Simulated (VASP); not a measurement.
HfSeS, 3 atoms in the cell. The cell holds a slab with vacuum, 3 atoms: a = 3.434 Å, b = 3.434 Å, c = 32.000 Å, α = 90.00°, β = 90.00°, γ = 120.00°. 

```yaml
Program: VASP 6.6.1
Task: single point
Functional: PBE
Dispersion: D3(BJ)
Potentials_or_basis: VASP PAW PBE potentials, release 64 (Hf_pv, S, Se)
Cutoff: 400 eV
k_mesh: 9 × 9 × 1
Occupations: gaussian, width 0.02 eV
Spin: no spin polarisation
Dipole_correction: yes
Further_INCAR_settings: ALGO = Normal; EDIFF = 1e-06; NBANDS = 18; NELMDL = -8
```

Potentials or basis: VASP PAW PBE potentials, release 64 (Hf_pv, S, Se).

Command:

```sh
$ cat potpaw_PBE.64/Hf_pv/POTCAR potpaw_PBE.64/S/POTCAR potpaw_PBE.64/Se/POTCAR > POTCAR
$ mpirun -np 1 vasp_std > vasp.out
```

Hardware: 1 thread of Intel Xeon 8481C, with other jobs on the host.

**Question.** Estimate the wall time of this run.

**Answer.** It took 2.1 min on 1 thread of Intel Xeon 8481C (shared host), peak memory 0.34 GiB. Counts: scf iterations 25, k points 12.
